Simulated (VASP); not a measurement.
# CuI (P6_3/mmc) in VASP: notebook

Runs on CuI. Level: PBE. Tasks: relaxation of cell and atoms, single point.

All numbers are computed with VASP 6.6.1; they aren't measurements. Logs are shortened: lines on timing, memory, paths and dates and some standing lists are left out, and cuts for length are marked.

## Step 1: The cell of the first run

Symmetry: P6_3/mmc, No. 194, hexagonal system. The conventional cell has a = 3.814 Å, b = 3.814 Å, c = 10.145 Å, α = 90.00°, β = 90.00°, γ = 120.00°. Cu (site symmetry -6m2) has 3 I at 2.20 Å within 2.9 Å. Within 2.9 Å of I (site symmetry -6m2) lie 3 Cu at 2.20 Å.

## Step 2: Relaxation of cell and atoms, PBE

INCAR reads:

```
SYSTEM = CuI
  PREC = Accurate
  ENCUT = 600
  EDIFF = 1E-7
  ISMEAR = 0
  SIGMA = 0.1
  LREAL = .False.
  LASPH = .True.
  NELM = 120
  ALGO = Normal
  ISIF = 3
  LWAVE = .False.
  LCHARG = .False.
  GGA = PE
  IBRION = 2
  NSW = 90
  EDIFFG = -0.04
  GGA_COMPAT = .False.
  NELMIN = 4
```

KPOINTS reads:

```
Automatic mesh
0
Gamma
  6 6 2
  0 0 0
```

POSCAR reads:

```
CuI
1.0
    3.8135784899      0.0000000000      0.0000000000
   -1.9067892450      3.3026558516      0.0000000000
    0.0000000000      0.0000000000     10.1450052702
Cu I
2 2
Direct
    0.3333333333      0.6666666667      0.2500000000
    0.6666666667      0.3333333333      0.7500000000
    0.3333333333      0.6666666667      0.7500000000
    0.6666666667      0.3333333333      0.2500000000
```

Potentials or basis: VASP PAW PBE potentials, release 64 (Cu, I).

Launch:

```bash
> cat potpaw_PBE.64/Cu/POTCAR potpaw_PBE.64/I/POTCAR > POTCAR
> mpirun -np 1 vasp_std > vasp.out
```

OUTCAR:

```text
SYSTEM = CuI
   PREC = Accurate
   ENCUT = 600
   EDIFF = 1E-7
   ISMEAR = 0
   LREAL = .False.
   LASPH = .True.
   NELM = 120
   ISIF = 3
   GGA = PE
   IBRION = 2
   NSW = 90
   EDIFFG = -0.04
   NELMIN = 4

 ion  position               nearest neighbor table
   1  0.333  0.667  0.250-   4 2.20   4 2.20   4 2.20
   2  0.667  0.333  0.750-   3 2.20   3 2.20   3 2.20
   3  0.333  0.667  0.750-   2 2.20   2 2.20   2 2.20
   4  0.667  0.333  0.250-   1 2.20   1 2.20   1 2.20

  LATTYP: Found a hexagonal cell.
 ALAT       =     3.8135784899
 C/A-ratio  =     2.6602324554

  Lattice vectors:

 A1 = (   3.8135784899,   0.0000000000,   0.0000000000)
 A2 = (  -1.9067892450,   3.3026558516,   0.0000000000)
 A3 = (   0.0000000000,   0.0000000000,  10.1450052702)

Analysis of symmetry for initial positions (statically):
=====================================================================
 Subroutine PRICEL returns:
 Original cell was already a primitive cell.

 Routine SETGRP: Setting up the symmetry group for a
 hexagonal supercell.

 Subroutine GETGRP returns: Found 24 space group operations
 (whereof 12 operations were pure point group operations)
 out of a pool of 24 trial point group operations.

The static configuration has the point symmetry D_3d.
 The point group associated with its full space group is D_6h.

Analysis of symmetry for dynamics (positions and initial velocities):
=====================================================================
 Subroutine PRICEL returns:
 Original cell was already a primitive cell.

 Routine SETGRP: Setting up the symmetry group for a
 hexagonal supercell.

 Subroutine GETGRP returns: Found 24 space group operations
 (whereof 12 operations were pure point group operations)
 out of a pool of 24 trial point group operations.

The dynamic configuration has the point symmetry D_3d.
 The point group associated with its full space group is D_6h.

 Subroutine INISYM returns: Found 24 space group operations
 (whereof 12 operations are pure point group operations),
 and found     1 'primitive' translations

----------------------------------------------------------------------------------------

                                     Primitive cell

  volume of cell :     127.7757

  direct lattice vectors                    reciprocal lattice vectors
     3.813578490  0.000000000  0.000000000     0.262220904  0.151393310  0.000000000
    -1.906789245  3.302655852  0.000000000     0.000000000  0.302786619  0.000000000
     0.000000000  0.000000000 10.145005270     0.000000000  0.000000000  0.098570673

  length of vectors
     3.813578490  3.813578490 10.145005270     0.302786619  0.302786619  0.098570673

  position of ions in fractional coordinates (direct lattice)
     0.333333333  0.666666667  0.250000000
     0.666666667  0.333333333  0.750000000
     0.333333333  0.666666667  0.750000000
     0.666666667  0.333333333  0.250000000

  ion indices of the primitive-cell ions
   primitive index   ion index
                 1           1
                 2           2
                 3           3
                 4           4

----------------------------------------------------------------------------------------

 KPOINTS: Automatic mesh

Automatic generation of k-mesh.
 Grid dimensions read from file:
 generate k-points for:    6    6    2

 Generating k-lattice:

  Cartesian coordinates                     Fractional coordinates (reciprocal lattice)
     0.043703484  0.025232218  0.000000000     0.166666667  0.000000000  0.000000000
     0.000000000  0.050464437  0.000000000     0.000000000  0.166666667  0.000000000
     0.000000000  0.000000000  0.049285337     0.000000000  0.000000000  0.500000000

  Length of vectors
     0.050464437  0.050464437  0.049285337

  Shift w.r.t. Gamma in fractional coordinates (k-lattice)
     0.000000000  0.000000000  0.000000000

 Subroutine IBZKPT returns following result:
 ===========================================

 Found     14 irreducible k-points:

 Following reciprocal coordinates:
            Coordinates               Weight
  0.000000  0.000000  0.000000      1.000000
  0.166667  0.000000  0.000000      6.000000
  0.333333  0.000000  0.000000      6.000000
  0.500000  0.000000  0.000000      3.000000
  0.166667  0.166667  0.000000      6.000000
  0.333333  0.166667  0.000000     12.000000
  0.333333  0.333333  0.000000      2.000000
  0.000000  0.000000  0.500000      1.000000
  0.166667  0.000000  0.500000      6.000000
  0.333333  0.000000  0.500000      6.000000
  0.500000  0.000000  0.500000      3.000000
  0.166667  0.166667  0.500000      6.000000
  0.333333  0.166667  0.500000     12.000000
  0.333333  0.333333  0.500000      2.000000
   k-points           NKPTS =     14   k-points in BZ     NKDIM =     14   number of bands    NBANDS=     22
   number of dos      NEDOS =    301   number of ions     NIONS =      4
   total plane-waves  NPLWV =  75600
   dimension x,y,z NGX =    30 NGY =   30 NGZ =   84
   dimension x,y,z NGXF=    60 NGYF=   60 NGZF=  168
   ions per type =               2   2
   NGX,Y,Z   is equivalent  to a cutoff of  13.08, 13.08, 13.77 a.u.
   NGXF,Y,Z  is equivalent  to a cutoff of  26.16, 26.16, 27.53 a.u.
 SYSTEM =  CuI
   PREC   = accura    normal or accurate (medium, high low for compatibility)
   ISTART =      0    job   : 0-new  1-cont  2-samecut
   ICHARG =      2    charge: 1-file 2-atom 10-const
   ISPIN  =      1    spin polarized calculation?
   LNONCOLLINEAR =      F non collinear calculations
   LSORBIT =      F    spin-orbit coupling
   LASPH  =      T    aspherical Exc in radial PAW
   ENCUT  =  600.0 eV  44.10 Ry    6.64 a.u.   7.62  7.62 20.26*2*pi/ulx,y,z
   NELM   =    120;   NELMIN=  4; NELMDL= -5     # of ELM steps
   EDIFF  = 0.1E-06   stopping-criterion for ELM
   LREAL  =      F    real-space projection
   EDIFFG = -.4E-01   stopping-criterion for IOM
   NSW    =     90    number of steps for IOM
   IBRION =      2    ionic relax: 0-MD 1-quasi-New 2-CG
   NFREE  =      1    steps in history (QN), initial steepest desc. (CG)
   ISIF   =      3    stress and relaxation
   ISYM   =      2    0-nonsym 1-usesym 2-fastsym
   POTIM  = 0.5000    time-step for ionic-motion
   TEBEG  =    0.0;   TEEND  =   0.0 temperature during run
   PSTRESS=    0.0 pullay stress
   NELECT =      36.0000    total number of electrons
   NUPDOWN=      -1.0000    fix difference up-down
   EMIN   =  10.00;   EMAX   =-10.00  energy-range for DOS
   EFERMI =   0.00;   METHOD = LEGACY
   ISMEAR =     0;   SIGMA  =   0.10  broadening in eV -4-tet -1-fermi 0-gaus
   EFERMI_NEDOS =   21; number of points for ismear=-14 and -15
   IALGO  =     38    algorithm
   IMIX   =      4    mixing-type and parameters
     AMIX     =   0.40;   BMIX     =  1.00
     AMIX_MAG =   1.60;   BMIX_MAG =  1.00
  volume/ion in A,a.u.               =      31.94       215.57
  Fermi-wavevector in a.u.,A,eV,Ry     =   1.073230  2.028111 15.671505  1.151823
  Thomas-Fermi vector in A             =   2.209024
   LORBIT       =      0    0 simple, 1 ext, 2 COOP (PROOUT), +10 PAW based schemes
   GGA     = PE    functional components
   LHFCALC =     F    Hartree Fock is set to
   AEXX    =    0.0000 exact exchange contribution
   IVDW    =     0    specifies the selected vdW correction
   LEPSILON=     F    determine dielectric tensor
   LRPA    =     F    only Hartree local field effects (RPA)
 conjugate gradient relaxation of ions
 non-spin polarized calculation
 Gauss-broadening in eV      SIGMA  =   0.10
  energy-cutoff  :      600.00
  volume of cell :      127.78
 maximum number of plane-waves:      4307
   NGX = 15   NGY = 15   NGZ = 41

--------------------------------------- Ionic step        1  -------------------------------------------

 number of electron      36.0000017 magnetization

 Free energy of the ion-electron system (eV)
  ---------------------------------------------------
  ext. energy  EPLUGINS =         0.00000000
  ---------------------------------------------------
  free energy    TOTEN  =        -7.54371381 eV

  energy without entropy =       -7.54371381  energy(sigma->0) =       -7.54371381

------------------------ aborting loop because EDIFF is reached ----------------------------------------

  FORCE on cell =-STRESS in cart. coord.  units (eV):
  Direction    XX          YY          ZZ          XY          YZ          ZX
  --------------------------------------------------------------------------------------
  -------------------------------------------------------------------------------------
  Total       28.5427635     28.5427635     -0.0654968     -0.0000000     -0.0000000      0.0000000
  in kB      357.8972115    357.8972115     -0.8212635     -0.0000000     -0.0000000      0.0000000
  external PRESSURE =     238.3243865 kB  Pullay stress =       0.0000000 kB

 VOLUME and BASIS-vectors are now :
 -----------------------------------------------------------------------------
  energy-cutoff  :      600.00
  volume of cell :      127.78
      direct lattice vectors                 reciprocal lattice vectors
     3.813578490  0.000000000  0.000000000     0.262220904  0.151393310  0.000000000
    -1.906789245  3.302655852  0.000000000     0.000000000  0.302786619  0.000000000
     0.000000000  0.000000000 10.145005270     0.000000000  0.000000000  0.098570673

 POSITION                                       TOTAL-FORCE (eV/Angst)
 -----------------------------------------------------------------------------------
     -0.00000      2.20177      2.53625        -0.000000      0.000000      0.000000
      1.90679      1.10089      7.60875         0.000000     -0.000000      0.000000
     -0.00000      2.20177      7.60875        -0.000000      0.000000      0.000000
      1.90679      1.10089      2.53625         0.000000     -0.000000      0.000000
 -----------------------------------------------------------------------------------
    total drift:                                0.000000     -0.000000      0.000000

  FREE ENERGIE OF THE ION-ELECTRON SYSTEM (eV)
  ---------------------------------------------------
  free  energy   TOTEN  =        -7.5437138114 eV

  energy  without entropy=       -7.5437138114  energy(sigma->0) =       -7.54371381

--------------------------------------- Ionic step        2  -------------------------------------------

 number of electron      35.9999909 magnetization

 E-fermi :  -0.6630     XC(G=0):  -5.8633

 val. band max:       -0.9604302446   @ k =   0.0000   0.0000   0.0000
 cond. band min:      -0.3939251296   @ k =   0.0000   0.0000   0.0000
 fundamental gap:      0.5665051151
 Fermi energy:        -0.6630301819

 k-point     1 :       0.0000    0.0000    0.0000
  band No.  band energies     occupation
      1     -12.9511      2.00000
      2     -12.9346      2.00000
      3      -3.2927      2.00000
      4      -3.2927      2.00000
      5      -3.2762      2.00000
      6      -3.2762      2.00000
[... 14 lines left out ...]
     21       3.9610      0.00000
     22       4.4611      0.00000
[... 421 lines left out ...]
 POSITION                                       TOTAL-FORCE (eV/Angst)
 -----------------------------------------------------------------------------------
     -0.00000      2.53794      2.53536        -0.000000     -0.000000      0.000000
      2.19792      1.26897      7.60609        -0.000000     -0.000000      0.000000
     -0.00000      2.53794      7.60609         0.000000      0.000000      0.000000
      2.19792      1.26897      2.53536        -0.000000      0.000000      0.000000
 -----------------------------------------------------------------------------------
    total drift:                                0.000000     -0.000000      0.000000

  FREE ENERGIE OF THE ION-ELECTRON SYSTEM (eV)
  ---------------------------------------------------
  free  energy   TOTEN  =       -10.8080750135 eV

  energy  without entropy=      -10.8080750135  energy(sigma->0) =      -10.80807501

--------------------------------------- Ionic step        5  -------------------------------------------

 number of electron      35.9999963 magnetization

 Free energy of the ion-electron system (eV)
  ---------------------------------------------------
  ext. energy  EPLUGINS =         0.00000000
  ---------------------------------------------------
  free energy    TOTEN  =       -10.80979760 eV

  energy without entropy =      -10.80979760  energy(sigma->0) =      -10.80979760

 E-fermi :   1.6007     XC(G=0):  -6.8378

 val. band max:        1.1638492555   @ k =   0.0000   0.0000   0.0000
 cond. band min:       2.4078863689   @ k =   0.0000   0.0000   0.0000
 fundamental gap:      1.2440371134
 Fermi energy:         1.6006685331

 k-point     1 :       0.0000    0.0000    0.0000
  band No.  band energies     occupation
      1     -12.2627      2.00000
      2     -12.2413      2.00000
      3      -2.7188      2.00000
      4      -2.7188      2.00000
      5      -2.7121      2.00000
      6      -2.7121      2.00000
[... 14 lines left out ...]
     21       5.7156      0.00000
     22       6.4754      0.00000
[... 345 lines left out ...]
 POSITION                                       TOTAL-FORCE (eV/Angst)
 -----------------------------------------------------------------------------------
     -0.00000      2.52755      2.53539         0.000000     -0.000000      0.000000
      2.18893      1.26378      7.60617         0.000000     -0.000000      0.000000
     -0.00000      2.52755      7.60617         0.000000     -0.000000      0.000000
      2.18893      1.26378      2.53539        -0.000000      0.000000      0.000000
 -----------------------------------------------------------------------------------
    total drift:                                0.000000     -0.000000      0.000000

  FREE ENERGIE OF THE ION-ELECTRON SYSTEM (eV)
  ---------------------------------------------------
  free  energy   TOTEN  =       -10.8097976015 eV

  energy  without entropy=      -10.8097976015  energy(sigma->0) =      -10.80979760

 reached required accuracy - stopping structural energy minimisation
```

Wall time 8.2 min (1 thread of Oxide Virtual Turin-like, shared host); peak memory 0.26 GiB.

Results:

```
Free energy                           : -10.8098 eV
Relaxed volume                        : 42.08 Å³/atom
Relaxed cell                          : a = 4.378 Å, b = 4.378 Å, c = 10.142 Å, α = 90.00°, β = 90.00°, γ = 120.00°
Space group after relaxing (to 0.1 Å) : P6_3/mmc (No. 194)
Energy gained by relaxing             : 816.5 meV/atom
Ionic steps                           : 5
Pressure after relaxing               : 0.0 GPa
Band gap on the k mesh                : 1.24 eV
```

Step by step:
| step | energy change (eV) | largest force (eV/Å) | pressure (GPa) | volume (Å³) |
| --- | --- | --- | --- | --- |
| 1 | 0.0000 | 0.0000 | 23.83 | 127.78 |
| 2 | -1.5158 | 0.0000 | -4.03 | 230.71 |
| 3 | -3.2594 | 0.0000 | -0.55 | 171.04 |
| 4 | -3.2644 | 0.0000 | -0.30 | 169.71 |
| 5 | -3.2661 | 0.0000 | -0.02 | 168.33 |

Final structure:
```
Cu I
1.0
     4.37785    0.00000    0.00000
    -2.18893    3.79133    0.00000
     0.00000    0.00000   10.14156
Cu I
2 2
Direct
  0.33333 0.66667 0.25000
  0.66667 0.33333 0.75000
  0.33333 0.66667 0.75000
  0.66667 0.33333 0.25000
```

Levels at points of the mesh, in eV from the valence-band top:
```
           k point  band 14  band 15  band 16  band 17  band 18  band 19  band 20  band 21  band 22
(0.00, 0.00, 0.00)    -1.54    -0.02    -0.02     0.00     0.00     1.24     1.58     4.55     5.31
(0.50, 0.00, 0.00)    -1.47    -1.32    -1.31    -1.03    -0.93     2.87     2.89     3.47     3.92
(0.00, 0.00, 0.50)    -1.57    -0.01    -0.01    -0.01    -0.01     1.45     1.45     4.72     4.72
(0.50, 0.00, 0.50)    -1.48    -1.31    -1.31    -0.97    -0.97     2.86     2.86     3.56     3.56
```

Caveat: the volume moved by over 15 % at a fixed basis, so the end points are rough; spin-orbit coupling is left out, which moves the levels of the heavy elements. A k mesh can miss the band edges.

## Step 3: Relaxation of cell and atoms, PBE

This run uses another cell than the first one, of 34.10 Å³/atom.

INCAR reads:

```
PREC = Accurate
ENCUT = 600
EDIFF = 1E-7
ISMEAR = 0
SIGMA = 0.02
LREAL = F
LASPH = T
NELM = 120
ALGO = Normal
ISIF = 3
LWAVE = F
LCHARG = F
GGA = PE
IBRION = 2
NSW = 100
EDIFFG = -0.01
GGA_COMPAT = F
NELMIN = 4
```

KPOINTS reads:

```
Automatic mesh
0
Gamma
  6 6 4
```

POSCAR reads:

```
CuI
1.0
    4.3823811596      0.0000000000      0.0000000000
   -2.1911905798      3.7952534132      0.0000000000
    0.0000000000      0.0000000000      8.2007813070
Cu I
2 2
Direct
    0.3333333333      0.6666666667      0.2500000000
    0.6666666667      0.3333333333      0.7500000000
    0.3333333333      0.6666666667      0.7500000000
    0.6666666667      0.3333333333      0.2500000000
```

Potentials or basis: VASP PAW PBE potentials, release 64 (Cu, I).

Launch:

```bash
> cat potpaw_PBE.64/Cu/POTCAR potpaw_PBE.64/I/POTCAR > POTCAR
> mpirun -np 1 vasp_std > vasp.out
```

Wall time 5.1 min (1 thread of Oxide Virtual Turin-like, shared host); peak memory 0.31 GiB.

It converged, with:

| Quantity | Value |
| --- | --- |
| Free energy | -10.8306 eV |
| Relaxed volume | 34.24 Å³/atom |
| Relaxed cell | a = 4.390 Å, b = 4.390 Å, c = 8.203 Å, α = 90.00°, β = 90.00°, γ = 120.00° |
| Space group after relaxing (to 0.1 Å) | P6_3/mmc (No. 194) |
| Energy gained by relaxing | 0.1 meV/atom |
| Ionic steps | 3 |
| Pressure after relaxing | 0.0 GPa |
| Band gap on the k mesh | 1.16 eV |

Step by step:
| step | energy change (eV) | largest force (eV/Å) | pressure (GPa) | volume (Å³) |
| --- | --- | --- | --- | --- |
| 1 | 0.0000 | 0.0000 | 0.22 | 136.40 |
| 2 | -0.0003 | 0.0000 | -0.07 | 137.32 |
| 3 | -0.0004 | 0.0000 | 0.00 | 136.94 |

Final structure:
```
CELL_PARAMETERS angstrom
4.39046 0.00000 0.00000
-2.19523 3.80225 0.00000
0.00000 0.00000 8.20326
ATOMIC_POSITIONS crystal
Cu 0.33333 0.66667 0.25000
Cu 0.66667 0.33333 0.75000
I 0.33333 0.66667 0.75000
I 0.66667 0.33333 0.25000
```

Levels at points of the mesh, in eV from the valence-band top:
```csv
k point,band 16,band 17,band 18,band 19,band 20,band 21
"(0.00, 0.00, 0.00)",-0.10,0.00,0.00,1.16,1.50,5.12
"(0.50, 0.00, 0.00)",-1.29,-1.15,-0.88,2.65,2.94,3.55
"(0.00, 0.00, 0.50)",-0.05,-0.05,-0.05,1.55,1.55,5.23
"(0.50, 0.00, 0.50)",-1.33,-0.93,-0.93,2.80,2.80,3.46
```

Caveat: spin-orbit coupling is left out, which moves the levels of the heavy elements.

[end of part 1 of 2]
